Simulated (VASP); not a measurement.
# Cr (P6_3/mmc) in VASP: a series of runs, part 2 of 2

VASP 6.6.1. The steps go on from the part before.

### 4 Single point, PBEsol

This run uses another cell than the first one, of 11.48 Å³/atom.

INCAR reads:

```
PREC = Accurate
ENCUT = 520
EDIFF = 1E-6
ISMEAR = 0
SIGMA = 0.1
LREAL = False
LASPH = True
NELM = 100
ALGO = Normal
ISIF = 2
LWAVE = False
LCHARG = False
GGA = PS
NBANDS = 19
```

KPOINTS reads:

```
regular mesh
0
Gamma
  18 18 10
```

POSCAR reads:

```
Cr
1.0
    2.4554285718      0.0000000000      0.0000000000
   -1.2277142859      2.1264635204      0.0000000000
    0.0000000000      0.0000000000      4.3983373148
Cr
2
Direct
    0.3333333333      0.6666666667      0.2500000000
    0.6666666667      0.3333333333      0.7500000000
```

Potentials or basis: VASP PAW PBE potentials, release 64 (Cr_pv).

The run is started by

```sh
cat potpaw_PBE.64/Cr_pv/POTCAR > POTCAR
mpirun -np 1 vasp_std > vasp.out
```

OUTCAR:

```text
PREC = Accurate
   ENCUT = 520
   EDIFF = 1E-6
   ISMEAR = 0
   LREAL = False
   LASPH = True
   NELM = 100
   ISIF = 2
   GGA = PS

 ion  position               nearest neighbor table
   1  0.333  0.667  0.250-   2 2.62   2 2.62   2 2.62   2 2.62   2 2.62   2 2.62
   2  0.667  0.333  0.750-   1 2.62   1 2.62   1 2.62   1 2.62   1 2.62   1 2.62

  LATTYP: Found a hexagonal cell.
 ALAT       =     2.4554285718
 C/A-ratio  =     1.7912707237

  Lattice vectors:

 A1 = (   2.4554285718,   0.0000000000,   0.0000000000)
 A2 = (  -1.2277142859,   2.1264635204,   0.0000000000)
 A3 = (   0.0000000000,   0.0000000000,   4.3983373148)

Analysis of symmetry for initial positions (statically):
=====================================================================
 Subroutine PRICEL returns:
 Original cell was already a primitive cell.

 Routine SETGRP: Setting up the symmetry group for a
 hexagonal supercell.

 Subroutine GETGRP returns: Found 24 space group operations
 (whereof 12 operations were pure point group operations)
 out of a pool of 24 trial point group operations.

The static configuration has the point symmetry D_3d.
 The point group associated with its full space group is D_6h.

Analysis of symmetry for dynamics (positions and initial velocities):
=====================================================================
 Subroutine PRICEL returns:
 Original cell was already a primitive cell.

 Routine SETGRP: Setting up the symmetry group for a
 hexagonal supercell.

 Subroutine GETGRP returns: Found 24 space group operations
 (whereof 12 operations were pure point group operations)
 out of a pool of 24 trial point group operations.

The dynamic configuration has the point symmetry D_3d.
 The point group associated with its full space group is D_6h.

 Subroutine INISYM returns: Found 24 space group operations
 (whereof 12 operations are pure point group operations),
 and found     1 'primitive' translations

----------------------------------------------------------------------------------------

                                     Primitive cell

  volume of cell :      22.9654

  direct lattice vectors                    reciprocal lattice vectors
     2.455428572  0.000000000  0.000000000     0.407260880  0.235132178  0.000000000
    -1.227714286  2.126463520  0.000000000     0.000000000  0.470264357  0.000000000
     0.000000000  0.000000000  4.398337315     0.000000000  0.000000000  0.227358642

  length of vectors
     2.455428572  2.455428572  4.398337315     0.470264357  0.470264357  0.227358642

  position of ions in fractional coordinates (direct lattice)
     0.333333333  0.666666667  0.250000000
     0.666666667  0.333333333  0.750000000

  ion indices of the primitive-cell ions
   primitive index   ion index
                 1           1
                 2           2

----------------------------------------------------------------------------------------

 KPOINTS: regular mesh

Automatic generation of k-mesh.
 Grid dimensions read from file:
 generate k-points for:   18   18   10

 Generating k-lattice:

  Cartesian coordinates                     Fractional coordinates (reciprocal lattice)
     0.022625604  0.013062899  0.000000000     0.055555556 -0.000000000  0.000000000
     0.000000000  0.026125798  0.000000000     0.000000000  0.055555556  0.000000000
     0.000000000  0.000000000  0.022735864     0.000000000  0.000000000  0.100000000

  Length of vectors
     0.026125798  0.026125798  0.022735864

  Shift w.r.t. Gamma in fractional coordinates (k-lattice)
     0.000000000  0.000000000  0.000000000

 Subroutine IBZKPT returns following result:
 ===========================================

 Found    222 irreducible k-points:

 Following reciprocal coordinates:
            Coordinates               Weight
  0.000000  0.000000  0.000000      1.000000
  0.055556  0.000000  0.000000      6.000000
  0.111111  0.000000  0.000000      6.000000
  0.166667  0.000000  0.000000      6.000000
  0.222222  0.000000  0.000000      6.000000
  0.277778  0.000000  0.000000      6.000000
[... 16 lines left out ...]
  0.333333  0.111111  0.000000     12.000000
  0.388889  0.111111  0.000000     12.000000
 [... further k-points ...]
   k-points           NKPTS =    222   k-points in BZ     NKDIM =    222   number of bands    NBANDS=     19
   number of dos      NEDOS =    301   number of ions     NIONS =      2
   total plane-waves  NPLWV =  11664
   dimension x,y,z NGX =    18 NGY =   18 NGZ =   36
   dimension x,y,z NGXF=    36 NGYF=   36 NGZF=   72
   ions per type =               2
   NGX,Y,Z   is equivalent  to a cutoff of  12.19, 12.19, 13.61 a.u.
   NGXF,Y,Z  is equivalent  to a cutoff of  24.37, 24.37, 27.21 a.u.
 SYSTEM =  unknown system
   PREC   = accura    normal or accurate (medium, high low for compatibility)
   ISTART =      0    job   : 0-new  1-cont  2-samecut
   ICHARG =      2    charge: 1-file 2-atom 10-const
   ISPIN  =      1    spin polarized calculation?
   LNONCOLLINEAR =      F non collinear calculations
   LSORBIT =      F    spin-orbit coupling
   LASPH  =      T    aspherical Exc in radial PAW
   ENCUT  =  520.0 eV  38.22 Ry    6.18 a.u.   4.57  4.57  8.18*2*pi/ulx,y,z
   NELM   =    100;   NELMIN=  2; NELMDL= -5     # of ELM steps
   EDIFF  = 0.1E-05   stopping-criterion for ELM
   LREAL  =      F    real-space projection
   EDIFFG = 0.1E-04   stopping-criterion for IOM
   NSW    =      0    number of steps for IOM
   IBRION =     -1    ionic relax: 0-MD 1-quasi-New 2-CG
   NFREE  =      0    steps in history (QN), initial steepest desc. (CG)
   ISIF   =      2    stress and relaxation
   ISYM   =      2    0-nonsym 1-usesym 2-fastsym
   POTIM  = 0.5000    time-step for ionic-motion
   TEBEG  =    0.0;   TEEND  =   0.0 temperature during run
   PSTRESS=    0.0 pullay stress
   NELECT =      24.0000    total number of electrons
   NUPDOWN=      -1.0000    fix difference up-down
   EMIN   =  10.00;   EMAX   =-10.00  energy-range for DOS
   EFERMI =   0.00;   METHOD = LEGACY
   ISMEAR =     0;   SIGMA  =   0.10  broadening in eV -4-tet -1-fermi 0-gaus
   EFERMI_NEDOS =   21; number of points for ismear=-14 and -15
   IALGO  =     38    algorithm
   IMIX   =      4    mixing-type and parameters
     AMIX     =   0.40;   BMIX     =  1.00
     AMIX_MAG =   1.60;   BMIX_MAG =  1.00
  volume/ion in A,a.u.               =      11.48        77.49
  Fermi-wavevector in a.u.,A,eV,Ry     =   1.661323  3.139445 37.551984  2.759993
  Thomas-Fermi vector in A             =   2.748406
   LORBIT       =      0    0 simple, 1 ext, 2 COOP (PROOUT), +10 PAW based schemes
   GGA     = PS    functional components
   LHFCALC =     F    Hartree Fock is set to
   AEXX    =    0.0000 exact exchange contribution
   IVDW    =     0    specifies the selected vdW correction
   LEPSILON=     F    determine dielectric tensor
   LRPA    =     F    only Hartree local field effects (RPA)
 non-spin polarized calculation
 Gauss-broadening in eV      SIGMA  =   0.10
  energy-cutoff  :      520.00
  volume of cell :       22.97
 maximum number of plane-waves:       636
   NGX =  9   NGY =  9   NGZ = 17

 number of electron      23.9999995 magnetization

 Free energy of the ion-electron system (eV)
  ---------------------------------------------------
  ext. energy  EPLUGINS =         0.00000000
  ---------------------------------------------------
  free energy    TOTEN  =       -19.65552941 eV

  energy without entropy =      -19.64196628  energy(sigma->0) =      -19.64874784

 E-fermi :  10.7376     XC(G=0): -13.8461

 val. band max:       10.7372108286   @ k =   0.2778   0.1667   0.2000
 cond. band min:      10.7379906072   @ k =   0.2222   0.2222   0.3000
 fundamental gap:      0.0007797785
 Fermi energy:        10.7376134966

 k-point     1 :       0.0000    0.0000    0.0000
  band No.  band energies     occupation
      1     -32.4164      2.00000
      2     -31.6575      2.00000
      3     -31.4842      2.00000
      4     -31.4842      2.00000
      5     -31.4127      2.00000
      6     -31.4127      2.00000
[... 11 lines left out ...]
     18      13.0207      0.00000
     19      18.2074      0.00000
[... 485 lines left out ...]
 k-point    24 :       0.3889    0.1111    0.0000
  band No.  band energies     occupation
      1     -32.3877      2.00000
      2     -32.2846      2.00000
      3     -32.0094      2.00000
      4     -31.7913      2.00000
      5     -31.7678      2.00000
      6     -31.6653      2.00000
[... 11 lines left out ...]
     18      18.2066      0.00000
     19      18.2834      0.00000

 [... further k-points ...]

------------------------ aborting loop because EDIFF is reached ----------------------------------------

  FORCE on cell =-STRESS in cart. coord.  units (eV):
  Direction    XX          YY          ZZ          XY          YZ          ZX
  --------------------------------------------------------------------------------------
  -------------------------------------------------------------------------------------
  Total       -0.0730410     -0.0730410     -0.0545445      0.0000000      0.0000000     -0.0000000
  in kB       -5.0956957     -5.0956957     -3.8052886      0.0000000      0.0000000     -0.0000000
  external PRESSURE =      -4.6655600 kB  Pullay stress =       0.0000000 kB

 VOLUME and BASIS-vectors are now :
 -----------------------------------------------------------------------------
  energy-cutoff  :      520.00
  volume of cell :       22.97
      direct lattice vectors                 reciprocal lattice vectors
     2.455428572  0.000000000  0.000000000     0.407260880  0.235132178  0.000000000
    -1.227714286  2.126463520  0.000000000     0.000000000  0.470264357  0.000000000
     0.000000000  0.000000000  4.398337315     0.000000000  0.000000000  0.227358642

 POSITION                                       TOTAL-FORCE (eV/Angst)
 -----------------------------------------------------------------------------------
     -0.00000      1.41764      1.09958         0.000000     -0.000000      0.000000
      1.22771      0.70882      3.29875        -0.000000      0.000000      0.000000
 -----------------------------------------------------------------------------------
    total drift:                               -0.000000      0.000000     -0.000000

  FREE ENERGIE OF THE ION-ELECTRON SYSTEM (eV)
  ---------------------------------------------------
  free  energy   TOTEN  =       -19.6555294108 eV

  energy  without entropy=      -19.6419662774  energy(sigma->0) =      -19.64874784
```

Wall time 72 s (1 thread of Intel Xeon 8259CL, shared host); peak memory 0.19 GiB.

What came out:

* Free energy: -19.6555 eV
* Pressure: -0.5 GPa
* Band gap on the k mesh: zero (bands 12 and 13 overlap by 1.33 eV)

Stress tensor (GPa, compression positive):
```
-0.51  0.00  0.00
 0.00 -0.51  0.00
 0.00  0.00 -0.38
```

Caveat: the PAW data sets were made with another functional, which shifts forces and pressure a little; the run has no spin polarisation. Spin polarisation is off, so any magnetic state and its effect on volume and gap are missing.
